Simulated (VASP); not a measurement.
# CO2 (Pa-3) in VASP: a series of runs

Runs on CO2. Level: PBE+D3(BJ). Tasks: single point, relaxation of cell and atoms.

Everything below comes from runs of VASP 6.6.1. Logs are shortened: lines on timing, memory, paths and dates and some standing lists are left out, and cuts for length are marked.

## 1. The cell of the first run

It takes space group Pa-3 (No. 205, cubic). The conventional cell has a = 5.689 Å, b = 5.689 Å, c = 5.689 Å, α = 90.00°, β = 90.00°, γ = 90.00°. Within 1.6 Å of C (site symmetry -3) lie 2 O at 1.17 Å. Within 1.6 Å of O (site symmetry 3) lie 1 C at 1.17 Å.

## 2. Single point, PBE+D3(BJ)

Input file INCAR:

```
SYSTEM = CO2
ALGO     = Normal         ! electronic algorithm
EDIFF    = 1E-6           ! SCF threshold, eV
ENCUT    = 520            ! plane-wave cutoff, eV
GGA      = PE             ! functional
ISIF     = 2              ! what is computed and relaxed
ISMEAR   = 0              ! smearing method
IVDW     = 12             ! dispersion correction
LASPH    = .True.         ! aspherical terms in the spheres
LCHARG   = .False.        ! write CHGCAR
LREAL    = .False.        ! projectors in reciprocal space
LWAVE    = .False.        ! write WAVECAR
NBANDS   = 44             ! bands
NELM     = 100            ! most SCF steps
PREC     = Accurate       ! precision mode
SIGMA    = 0.1            ! smearing width, eV
```

Input file KPOINTS:

```
k-points
0
Gamma
  4 4 4
  0 0 0
```

Input file POSCAR:

```
CO2
1.0
    5.6890926878      0.0000000000      0.0000000000
    0.0000000000      5.6890926878      0.0000000000
    0.0000000000      0.0000000000      5.6890926878
C O
4 8
Direct
    0.0000000000      0.0000000000      0.0000000000
    0.5000000000      0.0000000000      0.5000000000
    0.5000000000      0.5000000000      0.0000000000
    0.0000000000      0.5000000000      0.5000000000
    0.1186159658      0.1186159658      0.1186159658
    0.3813840342      0.8813840342      0.6186159658
    0.6186159658      0.3813840342      0.8813840342
    0.8813840342      0.6186159658      0.3813840342
    0.8813840342      0.8813840342      0.8813840342
    0.6186159658      0.1186159658      0.3813840342
    0.3813840342      0.6186159658      0.1186159658
    0.1186159658      0.3813840342      0.6186159658
```

Potentials or basis: VASP PAW PBE potentials, release 64 (C, O).

Run with:

```console
cat potpaw_PBE.64/C/POTCAR potpaw_PBE.64/O/POTCAR > POTCAR
mpirun -np 1 vasp_std > vasp.out
```

OUTCAR:

```text
SYSTEM = CO2
   EDIFF = 1E-6
   ENCUT = 520
   GGA = PE
   ISIF = 2
   ISMEAR = 0
   IVDW = 12
   LASPH = .True.
   LREAL = .False.
   NELM = 100
   PREC = Accurate
 IVDW          = 12

 ion  position               nearest neighbor table
   1  0.000  0.000  0.000-   5 1.17   9 1.17
   2  0.500  0.000  0.500-   6 1.17  10 1.17
   3  0.500  0.500  0.000-   7 1.17  11 1.17
   4  0.000  0.500  0.500-   8 1.17  12 1.17
   5  0.119  0.119  0.119-   1 1.17
   6  0.381  0.881  0.619-   2 1.17
   7  0.619  0.381  0.881-   3 1.17
   8  0.881  0.619  0.381-   4 1.17
   9  0.881  0.881  0.881-   1 1.17
  10  0.619  0.119  0.381-   2 1.17
  11  0.381  0.619  0.119-   3 1.17
  12  0.119  0.381  0.619-   4 1.17

  LATTYP: Found a simple cubic cell.
 ALAT       =     5.6890926878

  Lattice vectors:

 A1 = (   5.6890926878,   0.0000000000,   0.0000000000)
 A2 = (   0.0000000000,   5.6890926878,   0.0000000000)
 A3 = (   0.0000000000,   0.0000000000,   5.6890926878)

Analysis of symmetry for initial positions (statically):
=====================================================================
 Subroutine PRICEL returns:
 Original cell was already a primitive cell.

 Routine SETGRP: Setting up the symmetry group for a
 simple cubic supercell.

 Subroutine GETGRP returns: Found 24 space group operations
 (whereof  6 operations were pure point group operations)
 out of a pool of 48 trial point group operations.

The static configuration has the point symmetry S_6 .
 The point group associated with its full space group is T_h .

Analysis of symmetry for dynamics (positions and initial velocities):
=====================================================================
 Subroutine PRICEL returns:
 Original cell was already a primitive cell.

 Routine SETGRP: Setting up the symmetry group for a
 simple cubic supercell.

 Subroutine GETGRP returns: Found 24 space group operations
 (whereof  6 operations were pure point group operations)
 out of a pool of 48 trial point group operations.

The dynamic configuration has the point symmetry S_6 .
 The point group associated with its full space group is T_h .

 Subroutine INISYM returns: Found 24 space group operations
 (whereof  6 operations are pure point group operations),
 and found     1 'primitive' translations

----------------------------------------------------------------------------------------

                                     Primitive cell

  volume of cell :     184.1319

  direct lattice vectors                    reciprocal lattice vectors
     5.689092688  0.000000000  0.000000000     0.175774953  0.000000000  0.000000000
     0.000000000  5.689092688  0.000000000     0.000000000  0.175774953  0.000000000
     0.000000000  0.000000000  5.689092688     0.000000000  0.000000000  0.175774953

  length of vectors
     5.689092688  5.689092688  5.689092688     0.175774953  0.175774953  0.175774953

  position of ions in fractional coordinates (direct lattice)
     0.000000000  0.000000000  0.000000000
     0.500000000  0.000000000  0.500000000
     0.500000000  0.500000000  0.000000000
     0.000000000  0.500000000  0.500000000
     0.118615966  0.118615966  0.118615966
     0.381384034  0.881384034  0.618615966
     0.618615966  0.381384034  0.881384034
     0.881384034  0.618615966  0.381384034
     0.881384034  0.881384034  0.881384034
     0.618615966  0.118615966  0.381384034
     0.381384034  0.618615966  0.118615966
     0.118615966  0.381384034  0.618615966

  ion indices of the primitive-cell ions
   primitive index   ion index
                 1           1
                 2           2
                 3           3
                 4           4
                 5           5
                 6           6
                 7           7
                 8           8
                 9           9
                10          10
                11          11
                12          12

----------------------------------------------------------------------------------------

 KPOINTS: k-points

Automatic generation of k-mesh.
 Grid dimensions read from file:
 generate k-points for:    4    4    4

 Generating k-lattice:

  Cartesian coordinates                     Fractional coordinates (reciprocal lattice)
     0.043943738  0.000000000  0.000000000     0.250000000  0.000000000  0.000000000
     0.000000000  0.043943738  0.000000000     0.000000000  0.250000000  0.000000000
     0.000000000  0.000000000  0.043943738     0.000000000  0.000000000  0.250000000

  Length of vectors
     0.043943738  0.043943738  0.043943738

  Shift w.r.t. Gamma in fractional coordinates (k-lattice)
     0.000000000  0.000000000  0.000000000

 Subroutine IBZKPT returns following result:
 ===========================================

 Found     11 irreducible k-points:

 Following reciprocal coordinates:
            Coordinates               Weight
  0.000000  0.000000  0.000000      1.000000
  0.250000  0.000000  0.000000      6.000000
  0.500000  0.000000  0.000000      3.000000
  0.250000  0.250000  0.000000     12.000000
  0.500000  0.250000  0.000000      6.000000
 -0.250000  0.500000  0.000000      6.000000
  0.500000  0.500000  0.000000      3.000000
  0.250000  0.250000  0.250000      8.000000
  0.500000  0.250000  0.250000     12.000000
  0.500000  0.500000  0.250000      6.000000
  0.500000  0.500000  0.500000      1.000000
   k-points           NKPTS =     11   k-points in BZ     NKDIM =     11   number of bands    NBANDS=     44
   number of dos      NEDOS =    301   number of ions     NIONS =     12
   total plane-waves  NPLWV =  74088
   dimension x,y,z NGX =    42 NGY =   42 NGZ =   42
   dimension x,y,z NGXF=    84 NGYF=   84 NGZF=   84
   ions per type =               4   8
   NGX,Y,Z   is equivalent  to a cutoff of  12.27, 12.27, 12.27 a.u.
   NGXF,Y,Z  is equivalent  to a cutoff of  24.55, 24.55, 24.55 a.u.
 SYSTEM =  CO2
   PREC   = accura    normal or accurate (medium, high low for compatibility)
   ISTART =      0    job   : 0-new  1-cont  2-samecut
   ICHARG =      2    charge: 1-file 2-atom 10-const
   ISPIN  =      1    spin polarized calculation?
   LNONCOLLINEAR =      F non collinear calculations
   LSORBIT =      F    spin-orbit coupling
   LASPH  =      T    aspherical Exc in radial PAW
   ENCUT  =  520.0 eV  38.22 Ry    6.18 a.u.  10.58 10.58 10.58*2*pi/ulx,y,z
   NELM   =    100;   NELMIN=  2; NELMDL= -5     # of ELM steps
   EDIFF  = 0.1E-05   stopping-criterion for ELM
   LREAL  =      F    real-space projection
   EDIFFG = 0.1E-04   stopping-criterion for IOM
   NSW    =      0    number of steps for IOM
   IBRION =     -1    ionic relax: 0-MD 1-quasi-New 2-CG
   NFREE  =      0    steps in history (QN), initial steepest desc. (CG)
   ISIF   =      2    stress and relaxation
   ISYM   =      2    0-nonsym 1-usesym 2-fastsym
   POTIM  = 0.5000    time-step for ionic-motion
   TEBEG  =    0.0;   TEEND  =   0.0 temperature during run
   PSTRESS=    0.0 pullay stress
   NELECT =      64.0000    total number of electrons
   NUPDOWN=      -1.0000    fix difference up-down
   EMIN   =  10.00;   EMAX   =-10.00  energy-range for DOS
   EFERMI =   0.00;   METHOD = LEGACY
   ISMEAR =     0;   SIGMA  =   0.10  broadening in eV -4-tet -1-fermi 0-gaus
   EFERMI_NEDOS =   21; number of points for ismear=-14 and -15
   IALGO  =     38    algorithm
   IMIX   =      4    mixing-type and parameters
     AMIX     =   0.40;   BMIX     =  1.00
     AMIX_MAG =   1.60;   BMIX_MAG =  1.00
  volume/ion in A,a.u.               =      15.34       103.55
  Fermi-wavevector in a.u.,A,eV,Ry     =   1.151044  2.175157 18.026381  1.324902
  Thomas-Fermi vector in A             =   2.287704
   LORBIT       =      0    0 simple, 1 ext, 2 COOP (PROOUT), +10 PAW based schemes
   GGA     = PE    functional components
   LHFCALC =     F    Hartree Fock is set to
   AEXX    =    0.0000 exact exchange contribution
   IVDW    =    12    specifies the selected vdW correction
   LEPSILON=     F    determine dielectric tensor
   LRPA    =     F    only Hartree local field effects (RPA)
 non-spin polarized calculation
 Gauss-broadening in eV      SIGMA  =   0.10
  energy-cutoff  :      520.00
  volume of cell :      184.13
 maximum number of plane-waves:      4982
   NGX = 21   NGY = 21   NGZ = 21

 number of electron      63.9999948 magnetization

 Free energy of the ion-electron system (eV)
  ---------------------------------------------------
  ext. energy  EPLUGINS =         0.00000000
  ---------------------------------------------------
  free energy    TOTEN  =       -92.17710007 eV

  energy without entropy =      -92.17710007  energy(sigma->0) =      -92.17710007

 E-fermi :  -3.4392     XC(G=0):  -7.6778

 val. band max:       -3.8768108658   @ k =   0.0000   0.0000   0.0000
 cond. band min:       2.8596898120   @ k =   0.0000   0.0000   0.0000
 fundamental gap:      6.7365006778
 Fermi energy:        -3.4391698261

 k-point     1 :       0.0000    0.0000    0.0000
  band No.  band energies     occupation
      1     -24.4191      2.00000
      2     -24.2400      2.00000
      3     -24.2400      2.00000
      4     -24.2400      2.00000
      5     -23.3000      2.00000
      6     -23.3000      2.00000
[... 36 lines left out ...]
     43       6.8490      0.00000
     44       6.8490      0.00000

 k-point     2 :       0.2500    0.0000    0.0000
  band No.  band energies     occupation
      1     -24.3940      2.00000
      2     -24.2680      2.00000
      3     -24.2401      2.00000
      4     -24.2400      2.00000
      5     -23.2990      2.00000
      6     -23.2987      2.00000
[... 36 lines left out ...]
     43       7.1184      0.00000
     44       7.1293      0.00000

 k-point     3 :       0.5000    0.0000    0.0000
  band No.  band energies     occupation
      1     -24.3324      2.00000
      2     -24.3324      2.00000
      3     -24.2397      2.00000
      4     -24.2397      2.00000
      5     -23.2977      2.00000
      6     -23.2977      2.00000
[... 36 lines left out ...]
     43       7.4704      0.00000
     44       7.4704      0.00000

 k-point     4 :       0.2500    0.2500    0.0000
  band No.  band energies     occupation
      1     -24.3724      2.00000
      2     -24.2636      2.00000
      3     -24.2635      2.00000
      4     -24.2438      2.00000
      5     -23.2977      2.00000
      6     -23.2936      2.00000
[... 271 lines left out ...]
     43       6.5077      0.00000
     44       6.5077      0.00000

 k-point    10 :       0.5000    0.5000    0.2500
  band No.  band energies     occupation
      1     -24.2851      2.00000
      2     -24.2851      2.00000
      3     -24.2851      2.00000
      4     -24.2851      2.00000
      5     -23.2889      2.00000
      6     -23.2889      2.00000
[... 36 lines left out ...]
     43       5.6898      0.00000
     44       5.6898      0.00000

 k-point    11 :       0.5000    0.5000    0.5000
  band No.  band energies     occupation
      1     -24.2841      2.00000
      2     -24.2841      2.00000
      3     -24.2841      2.00000
      4     -24.2841      2.00000
      5     -23.2897      2.00000
      6     -23.2897      2.00000
[... 36 lines left out ...]
     43       5.6930      0.00000
     44       5.6930      0.00000

------------------------ aborting loop because EDIFF is reached ----------------------------------------

 Edisp (eV)   -0.80047

 E8    (eV) :    -0.2039

  FORCE on cell =-STRESS in cart. coord.  units (eV):
  Direction    XX          YY          ZZ          XY          YZ          ZX
  --------------------------------------------------------------------------------------
  -------------------------------------------------------------------------------------
  Total       1.79109     1.79109     1.79109     0.00000     0.00000    -0.00000
  in kB      15.58475    15.58475    15.58475     0.00000     0.00000    -0.00000
  external pressure =       15.58 kB  Pullay stress =        0.00 kB

 VOLUME and BASIS-vectors are now :
 -----------------------------------------------------------------------------
  energy-cutoff  :      520.00
  volume of cell :      184.13
      direct lattice vectors                 reciprocal lattice vectors
     5.689092688  0.000000000  0.000000000     0.175774953  0.000000000  0.000000000
     0.000000000  5.689092688  0.000000000     0.000000000  0.175774953  0.000000000
     0.000000000  0.000000000  5.689092688     0.000000000  0.000000000  0.175774953

 POSITION                                       TOTAL-FORCE (eV/Angst)
 -----------------------------------------------------------------------------------
      0.00000      0.00000      0.00000         0.000000     -0.000000     -0.000000
      2.84455      0.00000      2.84455         0.000000     -0.000000     -0.000000
      2.84455      2.84455      0.00000         0.000000     -0.000000     -0.000000
      0.00000      2.84455      2.84455         0.000000     -0.000000     -0.000000
      0.67482      0.67482      0.67482         0.364562      0.364562      0.364562
      2.16973      5.01428      3.51936        -0.364562     -0.364562      0.364562
      3.51936      2.16973      5.01428         0.364562     -0.364562     -0.364562
      5.01428      3.51936      2.16973        -0.364562      0.364562     -0.364562
      5.01428      5.01428      5.01428        -0.364562     -0.364562     -0.364562
      3.51936      0.67482      2.16973         0.364562      0.364562     -0.364562
      2.16973      3.51936      0.67482        -0.364562      0.364562      0.364562
      0.67482      2.16973      3.51936         0.364562     -0.364562      0.364562
 -----------------------------------------------------------------------------------
    total drift:                                0.000000     -0.000000      0.000000

  FREE ENERGIE OF THE ION-ELECTRON SYSTEM (eV)
  ---------------------------------------------------
  free  energy   TOTEN  =       -92.9775674171 eV

  energy  without entropy=      -92.9775674171  energy(sigma->0) =      -92.97756742
```

Run time: 63 s. Hardware: 1 thread of Intel Xeon (Emerald Rapids), shared host; peak memory 0.28 GiB.

What came out:

```yaml
Free_energy: -92.9776 eV
Pressure: 1.6 GPa
Largest_force: 0.631 eV/Å
Band_gap_on_the_k_mesh: 6.74 eV
Dispersion_energy_per_atom: -0.067 eV
```

Forces in eV/Å, atoms in the order of the input:
```
C    0.000  0.000  0.000
C    0.000  0.000  0.000
C    0.000  0.000  0.000
C    0.000  0.000  0.000
O    0.365  0.365  0.365
O   -0.365 -0.365  0.365
O    0.365 -0.365 -0.365
O   -0.365  0.365 -0.365
O   -0.365 -0.365 -0.365
O    0.365  0.365 -0.365
O   -0.365  0.365  0.365
O    0.365 -0.365  0.365
```

A k mesh can miss the band edges. As with any semilocal functional, this PBE gap is likely too small.

(Continued in part 2 of 2.)
